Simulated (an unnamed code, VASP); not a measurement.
**RbTi2P3O12 in VASP and in the unnamed code**

File POSCAR:

```
RbTi2P3O12
1.0
    4.2195170216      2.4361392883      7.9343918759
   -4.2195170216      2.4361392883      7.9343918759
    0.0000000000     -4.8722785765      7.9343918759
Rb Ti P O
2 4 6 24
Direct
    0.0000000000      0.0000000000      0.0000000000
    0.5000000000      0.5000000000      0.5000000000
    0.8491570000      0.8491570000      0.8491570000
    0.6508430000      0.6508430000      0.6508430000
    0.1508430000      0.1508430000      0.1508430000
    0.3491570000      0.3491570000      0.3491570000
    0.0298470000      0.7500000000      0.4701530000
    0.7500000000      0.4701530000      0.0298470000
    0.4701530000      0.0298470000      0.7500000000
    0.9701530000      0.2500000000      0.5298470000
    0.2500000000      0.5298470000      0.9701530000
    0.5298470000      0.9701530000      0.2500000000
    0.6522840000      0.0118260000      0.7385600000
    0.0118260000      0.7385600000      0.6522840000
    0.7385600000      0.6522840000      0.0118260000
    0.7614400000      0.4881740000      0.8477160000
    0.4881740000      0.8477160000      0.7614400000
    0.8477160000      0.7614400000      0.4881740000
    0.3477160000      0.9881740000      0.2614400000
    0.9881740000      0.2614400000      0.3477160000
    0.2614400000      0.3477160000      0.9881740000
    0.2385600000      0.5118260000      0.1522840000
    0.5118260000      0.1522840000      0.2385600000
    0.1522840000      0.2385600000      0.5118260000
    0.9296440000      0.0683150000      0.6977080000
    0.6977080000      0.9296440000      0.0683150000
    0.0683150000      0.6977080000      0.9296440000
    0.4316850000      0.5703560000      0.8022920000
    0.8022920000      0.4316850000      0.5703560000
    0.5703560000      0.8022920000      0.4316850000
    0.0703560000      0.9316850000      0.3022920000
    0.3022920000      0.0703560000      0.9316850000
    0.9316850000      0.3022920000      0.0703560000
    0.5683150000      0.4296440000      0.1977080000
    0.1977080000      0.5683150000      0.4296440000
    0.4296440000      0.1977080000      0.5683150000
```

Contents of INCAR.step1:

```
SYSTEM = RbTi2P3O12
ALGO = Normal ; EDIFF = 1E-4
ENCUT = 520 ; GGA = PE
ISMEAR = -1 ; LASPH = .TRUE.
LCHARG = .FALSE. ; LREAL = Auto
LWAVE = .TRUE. ; NBANDS = 144
NELM = 100 ; PREC = Accurate
SIGMA = 0.02
```

The input INCAR.step2:

```
SYSTEM = RbTi2P3O12
ALGO = Normal ; EDIFF = 1E-8
ENCUT = 520 ; ISIF = 2
ISMEAR = -1 ; ISTART = 1
LASPH = .TRUE. ; LCHARG = .FALSE.
LEFG = .TRUE. ; LMIXTAU = .TRUE.
LREAL = Auto ; LWAVE = .FALSE.
METAGGA = R2SCAN ; NBANDS = 144
NELM = 100 ; PREC = Accurate
SIGMA = 0.02
```

KPOINTS

```
k-points
0
G
  3 3 3
  0 0 0
```

Input for the unnamed code:

```yaml
crystal:
  lattice:
    - [4.2195170216, 2.4361392883, 7.9343918759]
    - [-4.2195170216, 2.4361392883, 7.9343918759]
    - [0.0, -4.8722785765, 7.9343918759]
  atoms:
    - { symbol: Rb, position: [0.0, 0.0, 0.0] }
    - { symbol: Rb, position: [0.5, 0.5, 0.5] }
    - { symbol: Ti, position: [0.849157, 0.849157, 0.849157] }
    - { symbol: Ti, position: [0.650843, 0.650843, 0.650843] }
    - { symbol: Ti, position: [0.150843, 0.150843, 0.150843] }
    - { symbol: Ti, position: [0.349157, 0.349157, 0.349157] }
    - { symbol: P, position: [0.029847, 0.75, 0.470153] }
    - { symbol: P, position: [0.75, 0.470153, 0.029847] }
    - { symbol: P, position: [0.470153, 0.029847, 0.75] }
    - { symbol: P, position: [0.970153, 0.25, 0.529847] }
    - { symbol: P, position: [0.25, 0.529847, 0.970153] }
    - { symbol: P, position: [0.529847, 0.970153, 0.25] }
    - { symbol: O, position: [0.652284, 0.011826, 0.73856] }
    - { symbol: O, position: [0.011826, 0.73856, 0.652284] }
    - { symbol: O, position: [0.73856, 0.652284, 0.011826] }
    - { symbol: O, position: [0.76144, 0.488174, 0.847716] }
    - { symbol: O, position: [0.488174, 0.847716, 0.76144] }
    - { symbol: O, position: [0.847716, 0.76144, 0.488174] }
    - { symbol: O, position: [0.347716, 0.988174, 0.26144] }
    - { symbol: O, position: [0.988174, 0.26144, 0.347716] }
    - { symbol: O, position: [0.26144, 0.347716, 0.988174] }
    - { symbol: O, position: [0.23856, 0.511826, 0.152284] }
    - { symbol: O, position: [0.511826, 0.152284, 0.23856] }
    - { symbol: O, position: [0.152284, 0.23856, 0.511826] }
    - { symbol: O, position: [0.929644, 0.068315, 0.697708] }
    - { symbol: O, position: [0.697708, 0.929644, 0.068315] }
    - { symbol: O, position: [0.068315, 0.697708, 0.929644] }
    - { symbol: O, position: [0.431685, 0.570356, 0.802292] }
    - { symbol: O, position: [0.802292, 0.431685, 0.570356] }
    - { symbol: O, position: [0.570356, 0.802292, 0.431685] }
    - { symbol: O, position: [0.070356, 0.931685, 0.302292] }
    - { symbol: O, position: [0.302292, 0.070356, 0.931685] }
    - { symbol: O, position: [0.931685, 0.302292, 0.070356] }
    - { symbol: O, position: [0.568315, 0.429644, 0.197708] }
    - { symbol: O, position: [0.197708, 0.568315, 0.429644] }
    - { symbol: O, position: [0.429644, 0.197708, 0.568315] }
kpoints:
  mp_grid: { grid: [3, 3, 3] }
scf:
  occupations: { method: fermi_dirac, width: 0.02 }
hamiltonian:
  xc: r2scan
  pseudopotentials: { kind: paw }
output:
  forces: true
  stress: true
  populations: true
  efg:
    quadrupole_moments_barn: { Rb: 0.1335, Ti: 0.247, O: -0.02558 }
    contact_densities: true
  write_density: true
  write_potential: true
  elf: true
  volumetric_format: npy
```

Alike in both runs: task electric field gradients; functional r2SCAN; k mesh 3 × 3 × 3; occupations fermi-dirac, width 0.02 eV; no spin polarisation.

|  | VASP | unnamed code |
| --- | --- | --- |
| version | VASP 6.6.1 | unnamed code |
| potentials or method | VASP PAW PBE potentials, release 64 (Rb_sv, Ti_sv, P, O) | plane-wave PAW, scalar-relativistic |
| plane-wave cutoff (eV) | 520 | 500 |
| valence electrons in the cell | 240 | 240 |

```tsv
	VASP	unnamed code	unnamed code less VASP
gap on the k mesh at the Fermi level (eV)	3.04	3.01	-0.028
pressure (GPa)	-5.3	-4.8	+0.46
traceless stress, the component that is largest in VASP (GPa)	-0.13	-0.16	-0.038
rms of the force components (eV/Å)	0.226	0.149	-0.0771
size of Vzz on the site where it differs most (V/Å²)	71.1	78.3	+7.21
```

VASP's potentials were made for PBE, not for r2SCAN. Atom by atom the forces differ by 0.083 eV/Å (rms over components). With one functional, cell and mesh, what is left measures potentials, basis and numerics.

Cost of the runs:

- unnamed code: 70 s of wall time on 1 thread of an Intel Xeon 6975P-C (Granite Rapids), started by `dft run input.yaml --threads 1 --pin off --max-ram 2560MiB --backend cpu --events-out ev --progress --plain --runs-dir out`.

Each run was timed once on a shared host, so it is rough. A time includes anything else that the run computed. The unnamed code was a development build.
